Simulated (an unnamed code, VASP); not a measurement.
**Two plane-wave programs on As**

```
As
1.0
     1.84927   -5.72532    0.00000
     1.84927    5.72532    0.00000
     0.00000    0.00000    4.69345
As
4
Direct
  0.10550 0.89450 0.93051
  0.60550 0.39450 0.56949
  0.89450 0.10550 0.06949
  0.39450 0.60550 0.43051
```

Alike in both runs: functional PBE; k mesh 12 × 12 × 10; occupations gaussian, width 0.1 eV; no spin polarisation.

The unnamed code relaxed the structure, and its values are those at the end. VASP's run is a single point on that final structure, the one shown.

|  | VASP | unnamed code |
| --- | --- | --- |
| version | VASP 6.6.1 | unnamed code |
| potentials or method | VASP PAW PBE potentials, release 64 (As) | scalar-relativistic, plane waves, PAW |
| plane-wave cutoff (eV) | 520 | 420 |
| valence electrons in the cell | 20 | 60 |

The unnamed code gave:

| Item | Value |
| --- | --- |
| gap on the k mesh at the Fermi level (eV) | none |
| pressure (GPa) | 0.0 |
| rms of the force components (eV/Å) | 0.001 |

Estimate VASP's values.

gap on the k mesh at the Fermi level (eV): none; pressure (GPa): 0.3; rms of the force components (eV/Å): 0.031.

A gap of «none» marks a metal or a gap that the smearing closes. VASP's potentials hold 20 valence electrons a cell and the unnamed code's 60, so a difference there can come from the potentials and not from the codes.

Run times:

|  | unnamed code | VASP |
| --- | --- | --- |
| wall time | 174 s | not given |
| run on | 1 thread | 1 core |
| processor | Intel Xeon at 2.5 GHz (Skylake/Cascade Lake) | Intel Xeon 6975P-C (Granite Rapids) |
| launch command | `dft run input.yaml --threads 1 --pin off --max-ram 2560MiB --backend cpu --events-out ev --progress --plain --runs-dir out` | `mpirun -np 1 vasp_std > vasp.out` |

Each time is that of a single run on a shared host, so it is rough. The unnamed code's time covers its whole relaxation, of 2 steps. The unnamed code was a development build. These times show the scale of the cost.
